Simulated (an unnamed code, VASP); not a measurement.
ZrAl2N3 in VASP and in the unnamed code

```
CELL_PARAMETERS angstrom
2.97700 0.00000 0.00000
-1.48850 2.57816 0.00000
0.00000 0.00000 15.81110
ATOMIC_POSITIONS crystal
Zr 0.33333 0.66667 0.75000
Zr 0.66667 0.33333 0.25000
Al 0.33333 0.66667 0.08033
Al 0.33333 0.66667 0.41967
Al 0.66667 0.33333 0.91967
Al 0.66667 0.33333 0.58033
N 0.00000 0.00000 0.65759
N 0.00000 0.00000 0.00000
N 0.00000 0.00000 0.34241
N 0.00000 0.00000 0.84241
N 0.00000 0.00000 0.15759
N 0.00000 0.00000 0.50000
```

Alike in both runs: task relaxation of cell and atoms; functional PBE; k mesh 12 × 12 × 4; occupations gaussian, width 0.1 eV; no spin polarisation.

```csv
,VASP,unnamed code
version,VASP 6.6.1,unnamed code
potentials or method,"VASP PAW PBE potentials, release 64 (Zr_sv, Al, N)","scalar-relativistic, plane waves, PAW"
plane-wave cutoff (eV),600,420
valence electrons in the cell,66,66
```

|  | VASP | unnamed code | unnamed code less VASP |
| --- | --- | --- | --- |
| gap on the k mesh at the Fermi level, each at its own relaxed structure (eV) | none | none | - |
| relaxed volume (Å³/atom) | 10.10 | 10.10 | +0.003 |
| relaxed length of the cell vector where the two differ most in proportion (Å) | 2.974 | 2.974 | +0.0004 |

A gap of «none» marks a metal or a gap that the smearing closes.

Run times:

|  | VASP | unnamed code |
| --- | --- | --- |
| wall time | not given | 132 s |
| run on | 1 core | 1 thread |
| processor | Intel Xeon 6975P-C (Granite Rapids) | Intel Xeon Platinum 8259CL (Skylake/Cascade Lake) |
| launch command | `mpirun -np 1 vasp_std > vasp.out` | `dft run input.yaml --threads 1 --pin off --max-ram 2560MiB --backend cpu --events-out ev --progress --plain --runs-dir out` |

Each run was timed once on a host shared with other jobs, which can slow it. The unnamed code's time covers its whole relaxation, of 5 steps. The unnamed code was a development build. These times show the scale of the cost.
